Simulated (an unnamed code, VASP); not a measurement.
**Au in VASP and in the unnamed code**

```xyz
2
Lattice="1.4805 -2.6429 0.0000 1.4805 2.6429 0.0000 0.0000 0.0000 4.8007" Properties=species:S:1:pos:R:3 pbc="T T T"
Au    1.4805   -0.8661    1.2002
Au    1.4805    0.8661    3.6005
```

Change from the starting cell: strain +0.0500 x Voigt [1, 1, 0, 0, 0, 0], atoms carried along.

Alike in both runs: task single point; functional PBEsol; k mesh 24 × 24 × 12; occupations gaussian, width 0.15 eV; no spin polarisation.

|  | VASP | unnamed code |
| --- | --- | --- |
| version | VASP 6.6.1 | unnamed code |
| potentials or method | VASP PAW PBE potentials, release 64 (Au) | scalar-relativistic, plane waves, PAW |
| plane-wave cutoff (eV) | 520 | 420 |
| valence electrons in the cell | 22 | 38 |

|  | VASP | unnamed code | unnamed code less VASP |
| --- | --- | --- | --- |
| gap on the k mesh at the Fermi level (eV) | none | none | - |
| pressure (GPa) | -12.7 | -12.5 | +0.18 |
| traceless stress, the component that is largest in VASP (GPa) | 1.65 | 1.67 | +0.020 |

VASP's potentials were made for PBE, not for PBEsol. A gap of «none» marks a metal or a gap that the smearing closes. The functional is the same, so the differences come from potentials, cutoffs and numerics. VASP's potentials hold 22 valence electrons a cell and the unnamed code's 38, so a difference there can come from the potentials and not from the codes.

Spin-orbit coupling is off throughout.

How long it took:

|  | VASP | unnamed code |
| --- | --- | --- |
| wall time | not given | 26 s |
| run on | 1 core | 1 thread |
| processor | Intel Xeon 6975P-C (Granite Rapids) | Intel Xeon 6975P-C (Granite Rapids) |
| launch command | `mpirun -np 1 vasp_std > vasp.out` | `dft run input.yaml --threads 1 --pin off --max-ram 2560MiB --backend cpu --events-out ev --progress --plain --runs-dir out` |

Each run was timed once on a shared host, so it is rough. A time includes anything else that the run computed. The unnamed code was a development build.
